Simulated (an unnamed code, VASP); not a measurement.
**Na: VASP beside the unnamed code**

```
CELL_PARAMETERS angstrom
-4.37366 4.38202 1.80377
4.38202 -4.37366 1.80377
2.29807 2.29807 -1.78847
ATOMIC_POSITIONS crystal
Na 0.00012 0.99988 0.00000
Na 0.74988 0.25012 0.50000
```

Alike in both runs: task single point; functional revPBE; k mesh 11 × 11 × 11; occupations fermi-dirac, width 0.1 eV; no spin polarisation.

```csv
,VASP,unnamed code
version,VASP 6.6.1,unnamed code
potentials or method,"VASP PAW PBE potentials, release 64 (Na_pv)","plane waves (420 eV) with PAW, scalar-relativistic"
plane-wave cutoff (eV),520,420
valence electrons in the cell,14,18
```

```csv
,VASP,unnamed code,unnamed code less VASP
pressure (GPa),0.7,0.7,0.00
"traceless stress, the component that is largest in VASP (GPa)",-0.10,-0.10,+0.001
```

VASP's potentials were made for PBE, not for revPBE. VASP's potentials hold 14 valence electrons a cell and the unnamed code's 18, so a difference there can come from the potentials and not from the codes.

Cost of the runs:

|  | VASP | unnamed code |
| --- | --- | --- |
| wall time | not given | 3.8 s |
| run on | 1 core | 2 threads |
| processor | Intel Xeon Platinum 8259CL (Skylake/Cascade Lake) | Intel Xeon 6975P-C (Granite Rapids) |
| launch command | `mpirun -np 1 vasp_std > vasp.out` | not recorded |

Each time is that of a single run on a host shared with other jobs, which can slow it. A time includes anything else that the run computed. The unnamed code was a development build. These times show the scale of the cost.
